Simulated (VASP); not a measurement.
Wanted: the native input for a VASP 6.6.1 run.

* Task: relaxation of cell and atoms
* Functional: PBE
* Potentials or basis: VASP PAW PBE potentials, release 64 (In_d, Ga_d, Se)
* Cutoff: 500 eV
* k mesh: 4 × 4 × 4
* Occupations: gaussian, width 0.15 eV
* Spin: no spin polarisation
* Dipole correction: no
* Further INCAR settings: ALGO = Normal; EDIFF = 1e-07; IBRION = 2; EDIFFG = -0.08; NSW = 36; ISIF = 3

The structure of InGaSe lies in POSCAR:

```
InGaSe
1.0
    2.6153939500      1.5099984000      3.4112527300
   -2.6153939500      1.5099984000      3.4112527300
    0.0000000000     -3.0199968000      3.4112527300
In Ga Se
1 1 1
Direct
    0.7418173500      0.7418173500      0.7418173500
    0.0305090500      0.0305090500      0.0305090500
    0.4419074900      0.4419074900      0.4419074900
```

The cell was generated, and may not be a known phase.

The input as run:

INCAR

```
SYSTEM = InGaSe
  PREC = Accurate
  ENCUT = 500
  EDIFF = 1E-7
  ISMEAR = 0
  SIGMA = 0.15
  LREAL = .False.
  LASPH = .True.
  NELM = 120
  ALGO = Normal
  ISIF = 3
  LWAVE = .False.
  LCHARG = .False.
  GGA = PE
  IBRION = 2
  NSW = 36
  EDIFFG = -0.08
  GGA_COMPAT = .False.
  NELMIN = 4
```

KPOINTS

```
regular mesh
0
Gamma
  4 4 4
  0 0 0
```

Potentials or basis: VASP PAW PBE potentials, release 64 (In_d, Ga_d, Se).

Launch:

```console
$ cat potpaw_PBE.64/In_d/POTCAR potpaw_PBE.64/Ga_d/POTCAR potpaw_PBE.64/Se/POTCAR > POTCAR
$ mpirun -np 1 vasp_std > vasp.out
```

It gave:

- Relaxed volume: 26.40 Å³/atom
- Relaxed cell: a = 4.368 Å, b = 4.368 Å, c = 4.368 Å, α = 78.89°, β = 78.89°, γ = 78.89°
- Space group after relaxing (to 0.1 Å): R3m (No. 160)
- Energy gained by relaxing: 108.5 meV/atom
- Ionic steps: 26
- Pressure after relaxing: -0.2 GPa
- Largest force after relaxing: 0.077 eV/Å
- Band gap on the k mesh: zero (bands 16 and 17 overlap by 0.87 eV)

Caveat: the k points lie up to 0.37 Å⁻¹ apart in the final cell, too coarse for converged energies and pressures of a metal; spin-orbit coupling is left out, which moves the levels of the heavy elements; the relaxation stopped at a loose force limit of 0.08 eV/Å, so its end isn't a converged minimum.

It took 7.4 min on 1 thread of Intel Xeon 8481C, on a shared host, peak memory 0.23 GiB.
